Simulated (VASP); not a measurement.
# BaF2 (Fm-3m) in VASP: a series of runs

Runs on BaF2. Level: PBE. Tasks: single point.

Everything below comes from runs of VASP 6.6.1. Logs are shortened: lines on timing, memory, paths and dates and some standing lists are left out, and cuts for length are marked.

## Step 1: The cell of the first run

It takes space group Fm-3m (No. 225, cubic). Conventional cell: a = 6.200 Å, b = 6.200 Å, c = 6.200 Å, α = 90.00°, β = 90.00°, γ = 90.00°. Ba (site symmetry m-3m) has 8 F at 2.68 Å within 3.5 Å. Within 3.5 Å of F (site symmetry -43m) lie 4 Ba at 2.68 Å and 6 F at 3.10 Å.

## Step 2: Single point, PBE

Contents of INCAR:

```
SYSTEM = BaF2
PREC = Accurate ; ENCUT = 600
EDIFF = 1E-6 ; ISMEAR = 0
SIGMA = 0.02 ; LREAL = .False.
LASPH = .True. ; NELM = 120
ALGO = Normal ; ISIF = 2
LWAVE = .False. ; LCHARG = .True.
GGA = PE ; LELF = .True.
LVHAR = .True. ; NBANDS = 19
GGA_COMPAT = .False.
```

Contents of KPOINTS:

```
Automatic mesh
0
Gamma
  6 6 6
  0 0 0
```

Contents of POSCAR:

```
BaF2
1.0
    0.0000000000      3.1000500000      3.1000500000
    3.1000500000      0.0000000000      3.1000500000
    3.1000500000      3.1000500000      0.0000000000
Ba F
1 2
Direct
    0.0000000000      0.0000000000      0.0000000000
    0.2500000000      0.2500000000      0.2500000000
    0.7500000000      0.7500000000      0.7500000000
```

Potentials or basis: VASP PAW PBE potentials, release 64 (Ba_sv, F).

Launch:

```console
cat potpaw_PBE.64/Ba_sv/POTCAR potpaw_PBE.64/F/POTCAR > POTCAR
mpirun -np 1 vasp_std > vasp.out
```

OUTCAR:

```text
SYSTEM = BaF2
   PREC = Accurate
   ENCUT = 600
   EDIFF = 1E-6
   ISMEAR = 0
   LREAL = .False.
   LASPH = .True.
   NELM = 120
   ISIF = 2
   GGA = PE

 ion  position               nearest neighbor table
   1  0.000  0.000  0.000-   3 2.68   3 2.68   2 2.68   3 2.68   2 2.68   2 2.68   3 2.68   2 2.68

   2  0.250  0.250  0.250-   1 2.68   1 2.68   1 2.68   1 2.68
   3  0.750  0.750  0.750-   1 2.68   1 2.68   1 2.68   1 2.68

  LATTYP: Found a face centered cubic cell.
 ALAT       =     6.2001000000

  Lattice vectors:

 A1 = (   0.0000000000,   3.1000500000,   3.1000500000)
 A2 = (   3.1000500000,   0.0000000000,   3.1000500000)
 A3 = (   3.1000500000,   3.1000500000,   0.0000000000)

Analysis of symmetry for initial positions (statically):
=====================================================================
 Subroutine PRICEL returns:
 Original cell was already a primitive cell.

 Routine SETGRP: Setting up the symmetry group for a
 face centered cubic supercell.

 Subroutine GETGRP returns: Found 48 space group operations
 (whereof 48 operations were pure point group operations)
 out of a pool of 48 trial point group operations.

The static configuration has the point symmetry O_h .

Analysis of symmetry for dynamics (positions and initial velocities):
=====================================================================
 Subroutine PRICEL returns:
 Original cell was already a primitive cell.

 Routine SETGRP: Setting up the symmetry group for a
 face centered cubic supercell.

 Subroutine GETGRP returns: Found 48 space group operations
 (whereof 48 operations were pure point group operations)
 out of a pool of 48 trial point group operations.

The dynamic configuration has the point symmetry O_h .

 Subroutine INISYM returns: Found 48 space group operations
 (whereof 48 operations are pure point group operations),
 and found     1 'primitive' translations

----------------------------------------------------------------------------------------

                                     Primitive cell

  volume of cell :      59.5849

  direct lattice vectors                    reciprocal lattice vectors
     0.000000000  3.100050000  3.100050000    -0.161287721  0.161287721  0.161287721
     3.100050000  0.000000000  3.100050000     0.161287721 -0.161287721  0.161287721
     3.100050000  3.100050000  0.000000000     0.161287721  0.161287721 -0.161287721

  length of vectors
[... 74 lines left out ...]
   NELM   =    120;   NELMIN=  2; NELMDL= -5     # of ELM steps
   EDIFF  = 0.1E-05   stopping-criterion for ELM
   LREAL  =      F    real-space projection
   EDIFFG = 0.1E-04   stopping-criterion for IOM
   NSW    =      0    number of steps for IOM
   IBRION =     -1    ionic relax: 0-MD 1-quasi-New 2-CG
   NFREE  =      0    steps in history (QN), initial steepest desc. (CG)
   ISIF   =      2    stress and relaxation
   ISYM   =      2    0-nonsym 1-usesym 2-fastsym
   POTIM  = 0.5000    time-step for ionic-motion
   TEBEG  =    0.0;   TEEND  =   0.0 temperature during run
   PSTRESS=    0.0 pullay stress
   NELECT =      24.0000    total number of electrons
   NUPDOWN=      -1.0000    fix difference up-down
   EMIN   =  10.00;   EMAX   =-10.00  energy-range for DOS
   EFERMI =   0.00;   METHOD = LEGACY
   ISMEAR =     0;   SIGMA  =   0.02  broadening in eV -4-tet -1-fermi 0-gaus
   EFERMI_NEDOS =   21; number of points for ismear=-14 and -15
   IALGO  =     38    algorithm
   IMIX   =      4    mixing-type and parameters
     AMIX     =   0.40;   BMIX     =  1.00
     AMIX_MAG =   1.60;   BMIX_MAG =  1.00
  volume/ion in A,a.u.               =      19.86       134.03
  Fermi-wavevector in a.u.,A,eV,Ry     =   1.209019  2.284715 19.888011  1.461728
  Thomas-Fermi vector in A             =   2.344609
   LORBIT       =      0    0 simple, 1 ext, 2 COOP (PROOUT), +10 PAW based schemes
   GGA     = PE    functional components
   LHFCALC =     F    Hartree Fock is set to
   AEXX    =    0.0000 exact exchange contribution
   IVDW    =     0    specifies the selected vdW correction
   LEPSILON=     F    determine dielectric tensor
   LRPA    =     F    only Hartree local field effects (RPA)
 non-spin polarized calculation
 Gauss-broadening in eV      SIGMA  =   0.02
  energy-cutoff  :      600.00
  volume of cell :       59.58
 maximum number of plane-waves:      2012
   NGX = 17   NGY = 17   NGZ = 17

 number of electron      24.0000002 magnetization

 Free energy of the ion-electron system (eV)
  ---------------------------------------------------
  ext. energy  EPLUGINS =         0.00000000
  ---------------------------------------------------
  free energy    TOTEN  =       -17.11274444 eV

  energy without entropy =      -17.11274444  energy(sigma->0) =      -17.11274444

 E-fermi :  -1.8877     XC(G=0):  -8.7007

 val. band max:       -2.0850998304   @ k =  -0.1667   0.1667   0.0000
 cond. band min:       4.6915736044   @ k =   0.0000   0.0000   0.0000
 fundamental gap:      6.7766734349
 Fermi energy:        -1.8876928241

 k-point     1 :       0.0000    0.0000    0.0000
  band No.  band energies     occupation
      1     -25.1716      2.00000
      2     -21.0054      2.00000
      3     -20.9569      2.00000
      4     -10.0091      2.00000
      5     -10.0091      2.00000
      6     -10.0091      2.00000
[... 329 lines left out ...]
      6      -9.9856      2.00000
[... 11 lines left out ...]
     18      12.3706      0.00000
     19      12.6305      0.00000

------------------------ aborting loop because EDIFF is reached ----------------------------------------

  FORCE on cell =-STRESS in cart. coord.  units (eV):
  Direction    XX          YY          ZZ          XY          YZ          ZX
  --------------------------------------------------------------------------------------
  -------------------------------------------------------------------------------------
  Total        0.8465389      0.8465389      0.8465389      0.0000000     -0.0000000     -0.0000000
  in kB       22.7625762     22.7625762     22.7625762      0.0000000     -0.0000000     -0.0000000
  external PRESSURE =      22.7625762 kB  Pullay stress =       0.0000000 kB

 VOLUME and BASIS-vectors are now :
 -----------------------------------------------------------------------------
  energy-cutoff  :      600.00
  volume of cell :       59.58
      direct lattice vectors                 reciprocal lattice vectors
     0.000000000  3.100050000  3.100050000    -0.161287721  0.161287721  0.161287721
     3.100050000  0.000000000  3.100050000     0.161287721 -0.161287721  0.161287721
     3.100050000  3.100050000  0.000000000     0.161287721  0.161287721 -0.161287721

 POSITION                                       TOTAL-FORCE (eV/Angst)
 -----------------------------------------------------------------------------------
      0.00000      0.00000      0.00000         0.000000     -0.000000     -0.000000
      1.55002      1.55002      1.55002         0.000000      0.000000      0.000000
      4.65008      4.65008      4.65008        -0.000000     -0.000000     -0.000000
 -----------------------------------------------------------------------------------
    total drift:                                0.000000      0.000000      0.000000

  FREE ENERGIE OF THE ION-ELECTRON SYSTEM (eV)
  ---------------------------------------------------
  free  energy   TOTEN  =       -17.1127444358 eV

  energy  without entropy=      -17.1127444358  energy(sigma->0) =      -17.11274444
```

OSZICAR:

```text
N       E                     dE             d eps       ncg     rms          rms(c)
DAV:   1     0.156396250183E+03    0.15640E+03   -0.14179E+04   608   0.133E+03
DAV:   2    -0.110799946962E+02   -0.16748E+03   -0.16273E+03   743   0.273E+02
DAV:   3    -0.187386272200E+02   -0.76586E+01   -0.76327E+01   810   0.596E+01
DAV:   4    -0.188742124904E+02   -0.13559E+00   -0.13542E+00   688   0.701E+00
DAV:   5    -0.188783358118E+02   -0.41233E-02   -0.41232E-02   730   0.970E-01    0.856E+00
DAV:   6    -0.170931080340E+02    0.17852E+01   -0.75554E+00   626   0.213E+01    0.424E+00
DAV:   7    -0.170857304320E+02    0.73776E-02   -0.28204E-01   658   0.406E+00    0.220E+00
DAV:   8    -0.171034803390E+02   -0.17750E-01   -0.64587E-02   619   0.273E+00    0.307E-01
DAV:   9    -0.171096809437E+02   -0.62006E-02   -0.11151E-02   673   0.754E-01    0.139E-01
DAV:  10    -0.171127323475E+02   -0.30514E-02   -0.32490E-03   647   0.383E-01    0.388E-02
DAV:  11    -0.171127235755E+02    0.87720E-05   -0.18643E-04   697   0.108E-01    0.213E-02
DAV:  12    -0.171127439269E+02   -0.20351E-04   -0.51188E-05   632   0.504E-02    0.355E-03
DAV:  13    -0.171127444358E+02   -0.50890E-06   -0.63698E-07   574   0.633E-03
   1 F= -.17112744E+02 E0= -.17112744E+02  d E =-.306589E-45
```

stdout:

```text
POSCAR found type information on POSCAR BaF
 POSCAR found :  2 types and       3 ions
 scaLAPACK will be used
 LDA part: xc-table for (Slater+PW92), standard interpolation
 POSCAR, INCAR and KPOINTS ok, starting setup
 FFT: planning ... GRIDC
 FFT: planning ... GRID_SOFT
 FFT: planning ... GRID
 WAVECAR not read
 entering main loop
```

Run time: 12 s. Hardware: 1 thread of Intel Xeon 6975P-C (Granite Rapids), shared host; peak memory 0.2 GiB.

What came out:

- Free energy: -17.1127 eV
- Pressure: 2.3 GPa
- Band gap on the k mesh: 6.78 eV, indirect (least direct gap 6.84 eV)

Caveat: spin-orbit coupling is left out, which moves the levels of the heavy elements. A k mesh can miss the band edges.

(Part 1 of 2 ends here.)
